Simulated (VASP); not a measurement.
# NaCl (Fm-3m) in VASP: further runs, part 2 of 2

VASP 6.6.1. The steps go on from the part before.

**3. Single point, r2SCAN+rVV10**

This run uses another cell than the first one, of 14.48 Å³/atom.

POSCAR

```
NaCl
1.0
    0.0000000000      2.4371609134      2.4371609134
    2.4371609134      0.0000000000      2.4371609134
    2.4371609134      2.4371609134      0.0000000000
Na Cl
1 1
Direct
    0.0000000000      0.0000000000      0.0000000000
    0.5000000000      0.5000000000      0.5000000000
```

INCAR.step1

```
SYSTEM = NaCl
  PREC = Accurate
  ENCUT = 550
  ISMEAR = 0
  SIGMA = 0.02
  LREAL = .False.
  LASPH = .True.
  NELM = 120
  NBANDS = 14
  GGA = PE
  ALGO = Normal
  EDIFF = 1E-5
  LWAVE = .True.
  LCHARG = .False.
  GGA_COMPAT = .False.
```

INCAR.step2

```
SYSTEM = NaCl
  PREC = Accurate
  ENCUT = 550
  EDIFF = 1E-6
  ISMEAR = 0
  SIGMA = 0.02
  LREAL = .False.
  LASPH = .True.
  NELM = 120
  ALGO = Normal
  ISIF = 2
  LWAVE = .False.
  LCHARG = .False.
  METAGGA = R2SCAN
  LMIXTAU = .True.
  LUSE_VDW = .True.
  IVDW_NL = 2
  BPARAM = 11.95
  CPARAM = 0.0093
  NBANDS = 14
  ISTART = 1
  GGA_COMPAT = .False.
```

KPOINTS

```
Automatic mesh
0
Gamma
  8 8 8
  0 0 0
```

Potentials or basis: VASP PAW PBE potentials, release 64 (Na_pv, Cl).

Started as:

```sh
$ cat potpaw_PBE.64/Na_pv/POTCAR potpaw_PBE.64/Cl/POTCAR > POTCAR
$ cp INCAR.step1 INCAR
$ mpirun -np 1 vasp_std > vasp.out
$ cp INCAR.step2 INCAR
$ mpirun -np 1 vasp_std > vasp.out
```

OUTCAR:

```text
SYSTEM = NaCl
   PREC = Accurate
   ENCUT = 550
   EDIFF = 1E-6
   ISMEAR = 0
   LREAL = .False.
   LASPH = .True.
   NELM = 120
   ISIF = 2
   METAGGA = R2SCAN
   IVDW_NL = 2
   BPARAM = 11.95
   ISTART = 1

 ion  position               nearest neighbor table
   1  0.000  0.000  0.000-   2 2.44   2 2.44   2 2.44   2 2.44   2 2.44   2 2.44
   2  0.500  0.500  0.500-   1 2.44   1 2.44   1 2.44   1 2.44   1 2.44   1 2.44

  LATTYP: Found a face centered cubic cell.
 ALAT       =     4.8743218268

  Lattice vectors:

 A1 = (   0.0000000000,   2.4371609134,   2.4371609134)
 A2 = (   2.4371609134,   0.0000000000,   2.4371609134)
 A3 = (   2.4371609134,   2.4371609134,   0.0000000000)

Analysis of symmetry for initial positions (statically):
=====================================================================
 Subroutine PRICEL returns:
 Original cell was already a primitive cell.

 Routine SETGRP: Setting up the symmetry group for a
 face centered cubic supercell.

 Subroutine GETGRP returns: Found 48 space group operations
 (whereof 48 operations were pure point group operations)
 out of a pool of 48 trial point group operations.

[... 179 lines left out ...]
      6       2.2984      2.00000
      7       2.2984      2.00000
      8      10.6978      0.00000
      9      14.0436      0.00000
     10      14.0436      0.00000
     11      14.0436      0.00000
     12      17.0107      0.00000
     13      17.0107      0.00000
     14      19.5196      0.00000
[... 377 lines left out ...]
      1     -19.0187      2.00000
      2     -18.8996      2.00000
      3     -18.8767      2.00000
      4     -11.2496      2.00000
      5      -0.9478      2.00000
      6       0.6631      2.00000
      7       1.3448      2.00000
      8      12.2458      0.00000
      9      13.6654      0.00000
     10      15.8175      0.00000
     11      16.3497      0.00000
     12      19.6838      0.00000
     13      22.3151      0.00000
     14      22.9693      0.00000

 [... further k-points ...]

------------------------ aborting loop because EDIFF is reached ----------------------------------------

  FORCE on cell =-STRESS in cart. coord.  units (eV):
  Direction    XX          YY          ZZ          XY          YZ          ZX
  --------------------------------------------------------------------------------------
  -------------------------------------------------------------------------------------
  Total        5.3757678      5.3757678      5.3757678      0.0000000     -0.0000000      0.0000000
  in kB      297.4873298    297.4873298    297.4873298      0.0000000     -0.0000000      0.0000000
  external PRESSURE =     297.4873298 kB  Pullay stress =       0.0000000 kB

 VOLUME and BASIS-vectors are now :
 -----------------------------------------------------------------------------
  energy-cutoff  :      550.00
  volume of cell :       28.95
      direct lattice vectors                 reciprocal lattice vectors
     0.000000000  2.437160913  2.437160913    -0.205156745  0.205156745  0.205156745
     2.437160913  0.000000000  2.437160913     0.205156745 -0.205156745  0.205156745
     2.437160913  2.437160913  0.000000000     0.205156745  0.205156745 -0.205156745

 POSITION                                       TOTAL-FORCE (eV/Angst)
 -----------------------------------------------------------------------------------
      0.00000      0.00000      0.00000        -0.000000      0.000000     -0.000000
      2.43716      2.43716      2.43716         0.000000     -0.000000      0.000000
 -----------------------------------------------------------------------------------
    total drift:                                0.000000      0.000000      0.000000

  FREE ENERGIE OF THE ION-ELECTRON SYSTEM (eV)
  ---------------------------------------------------
  free  energy   TOTEN  =       -12.4414408039 eV

  energy  without entropy=      -12.4414408039  energy(sigma->0) =      -12.44144080
```

OUTCAR.step1:

```text
SYSTEM = NaCl
   PREC = Accurate
   ENCUT = 550
   ISMEAR = 0
   LREAL = .False.
   LASPH = .True.
[... 630 lines left out ...]
      0.00000      0.00000      0.00000        -0.000000     -0.000000      0.000000
      2.43716      2.43716      2.43716         0.000000      0.000000     -0.000000
 -----------------------------------------------------------------------------------
    total drift:                                0.000000      0.000000      0.000000

  FREE ENERGIE OF THE ION-ELECTRON SYSTEM (eV)
  ---------------------------------------------------
  free  energy   TOTEN  =        -5.6347595258 eV

  energy  without entropy=       -5.6347595258  energy(sigma->0) =       -5.63475953
```

OSZICAR.step1:

```text
N       E                     dE             d eps       ncg     rms          rms(c)
DAV:   1     0.114758014656E+03    0.11476E+03   -0.74205E+03   812   0.119E+03
DAV:   2     0.176519484464E+01   -0.11299E+03   -0.10359E+03   898   0.331E+02
DAV:   3    -0.575029898348E+01   -0.75155E+01   -0.74747E+01  1072   0.753E+01
DAV:   4    -0.584191245239E+01   -0.91613E-01   -0.91570E-01   944   0.851E+00
DAV:   5    -0.584335296096E+01   -0.14405E-02   -0.14405E-02  1042   0.114E+00    0.286E+00
DAV:   6    -0.565554834146E+01    0.18780E+00   -0.24003E-01  1046   0.410E+00    0.217E+00
DAV:   7    -0.563248159387E+01    0.23067E-01   -0.94154E-02  1010   0.250E+00    0.138E+00
DAV:   8    -0.563482699712E+01   -0.23454E-02   -0.71726E-03   914   0.915E-01    0.303E-01
DAV:   9    -0.563472703717E+01    0.99960E-04   -0.19171E-04  1022   0.177E-01    0.796E-02
DAV:  10    -0.563475490828E+01   -0.27871E-04   -0.42164E-05   932   0.997E-02    0.230E-02
DAV:  11    -0.563475952584E+01   -0.46176E-05   -0.60568E-06   968   0.221E-02
   1 F= -.56347595E+01 E0= -.56347595E+01  d E =-.471493E-16
```

It took 1.7 min on 1 thread of Intel Xeon (Emerald Rapids), shared host; peak memory 0.26 GiB.

Results:

```yaml
Free_energy: -12.4414 eV
Pressure: 29.7 GPa
Band_gap_on_the_k_mesh: 7.64 eV (least direct gap 8.40 eV)
```

Caveat: the cell stands under pressure; the PAW data sets were made with another functional, which shifts forces and pressure a little.
